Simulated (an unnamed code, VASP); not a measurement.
## One calculation of AgI, two programs

```
Ag I
1.0
     4.65075    0.00000    0.00000
    -2.32537    4.02766    0.00000
     0.00000    0.00000    7.59971
Ag I
2 2
Direct
  0.66667 0.33333 0.62752
  0.33333 0.66667 0.12752
  0.66667 0.33333 0.00248
  0.33333 0.66667 0.50248
```

Alike in both runs: task single point; functional LDA; k mesh 6 × 6 × 4; no spin polarisation.

|  | VASP | unnamed code |
| --- | --- | --- |
| version | VASP 6.6.1 | unnamed code |
| potentials or method | VASP PAW LDA potentials, release 64 (Ag, I) | plane waves, PAW |
| plane-wave cutoff (eV) | 500 | 420 |
| occupations | gaussian, width 0.01 eV | fixed |
| valence electrons in the cell | 36 | 72 |

The unnamed code gave:

| Quantity | Value |
| --- | --- |
| gap on the k mesh at the Fermi level (eV) | 1.08 |
| pressure (GPa) | -3.3 |
| rms of the force components (eV/Å) | 0.003 |

Question: Which values does VASP return?

Answer: gap on the k mesh at the Fermi level (eV): 1.12; pressure (GPa): -3.3; rms of the force components (eV/Å): 0.004.

LDA's correlation is that of Perdew and Zunger in VASP and of Perdew and Wang (1992) in the unnamed code. Atom by atom the forces differ by 0.000 eV/Å (rms over components). VASP's potentials hold 36 valence electrons a cell and the unnamed code's 72, so a difference there can come from the potentials and not from the codes.

Neither program's run includes spin-orbit coupling.

Run times:

|  | VASP | unnamed code |
| --- | --- | --- |
| wall time | not given | 4 s |
| run on | 1 core | 2 threads |
| processor | Intel Xeon 6975P-C (Granite Rapids) | Intel Xeon 6975P-C (Granite Rapids) |
| launch command | `mpirun -np 1 vasp_std > vasp.out` | `dft run input.yaml --threads 2 --pin off --max-ram 2211MiB --backend cpu --events-out ev --progress --plain --runs-dir out` |

Each time is that of a single run on a host shared with other jobs, which can slow it. A time includes anything else that the run computed. The unnamed code was a development build.
